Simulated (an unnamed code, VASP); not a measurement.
## W: VASP beside the unnamed code

```
W
1.0
     2.73136    0.00000    0.00000
    -0.91045    2.57515    0.00000
     0.00000    0.00000   24.92060
W
5
Direct
  0.00000 0.00000 0.32399
  0.50000 0.50000 0.41028
  0.00000 0.00000 0.50000
  0.50000 0.50000 0.58972
  0.00000 0.00000 0.67601
```

Alike in both runs: functional PBEsol; k mesh 14 × 14 × 1; occupations fermi-dirac, width 0.1 eV; no spin polarisation.

The unnamed code relaxed the structure, and its values are those at the end. VASP's run is a single point on that final structure, the one shown.

|  | VASP | unnamed code |
| --- | --- | --- |
| version | VASP 6.6.1 | unnamed code |
| potentials or method | VASP PAW PBE potentials, release 64 (W_sv), cutoff 520 eV | all-electron LAPW, scalar-relativistic |

```tsv
	VASP	unnamed code	unnamed code less VASP
rms of the force components (eV/Å)	0.015	0.003	-0.0127
```

VASP's potentials were made for PBE, not for PBEsol. The unnamed code ran all-electron here, and VASP with PAW potentials.

Neither program's run includes spin-orbit coupling.

How long it took:

|  | VASP | unnamed code |
| --- | --- | --- |
| wall time | not given | 6.7 min |
| run on | 1 core | 2 threads |
| processor | AMD EPYC 9755 | Intel Xeon Platinum 8488C (Sapphire Rapids) |
| launch command | `mpirun -np 1 vasp_std > vasp.out` | `dft run input.yaml --threads 2 --pin off --max-ram 4096MiB --backend cpu --events-out ev --progress --plain --runs-dir out` |

Each time is that of a single run on a shared host, so it is rough. The unnamed code's time covers its whole relaxation, of 2 steps. The unnamed code was a development build.
